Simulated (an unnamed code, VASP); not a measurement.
## SrTiO3: VASP beside the unnamed code

```
Sr Ti O
1.0
     3.89158    0.00000    0.00000
     0.00000    3.89158    0.00000
     0.00000    0.00000    3.89158
Sr Ti O
1 1 3
Direct
  0.50000 0.50000 0.50000
  0.00000 0.00000 0.00000
  0.50000 0.00000 0.00000
  0.00000 0.50000 0.00000
  0.00000 0.00000 0.50000
```

Alike in both runs: task single point; functional r2SCAN; k mesh 8 × 8 × 8; occupations gaussian, width 0.02 eV; no spin polarisation.

|  | VASP | unnamed code |
| --- | --- | --- |
| version | VASP 6.6.1 | unnamed code |
| potentials or method | VASP PAW PBE potentials, release 64 (Sr_sv, Ti_sv, O) | scalar-relativistic, plane waves, PAW |
| plane-wave cutoff (eV) | 520 | 500 |
| valence electrons in the cell | 40 | 40 |

VASP gave:

| Property | Result |
| --- | --- |
| gap on the k mesh at the Fermi level (eV) | 2.30 |
| least direct gap on the mesh (eV) | 2.68 |
| pressure (GPa) | 3.3 |

**Question.** Estimate the unnamed code's values.

**Answer.** gap on the k mesh at the Fermi level (eV): 2.29; least direct gap on the mesh (eV): 2.65; pressure (GPa): 2.3.

VASP's potentials were made for PBE, not for r2SCAN. With one functional, cell and mesh, what is left measures potentials, basis and numerics.

How long it took:

|  | VASP | unnamed code |
| --- | --- | --- |
| wall time | not given | 14 s |
| run on | 1 core | 2 threads |
| processor | Intel Xeon Platinum 8488C (Sapphire Rapids) | Arm Neoverse N1 |
| launch command | `mpirun -np 1 vasp_std > vasp.out` | `dft run input.yaml --threads 2 --pin off --max-ram 5120MiB --backend cpu --events-out ev --progress --plain --runs-dir out` |

Each run was timed once on a shared host, so it is rough. A time includes anything else that the run computed. The unnamed code was a development build.
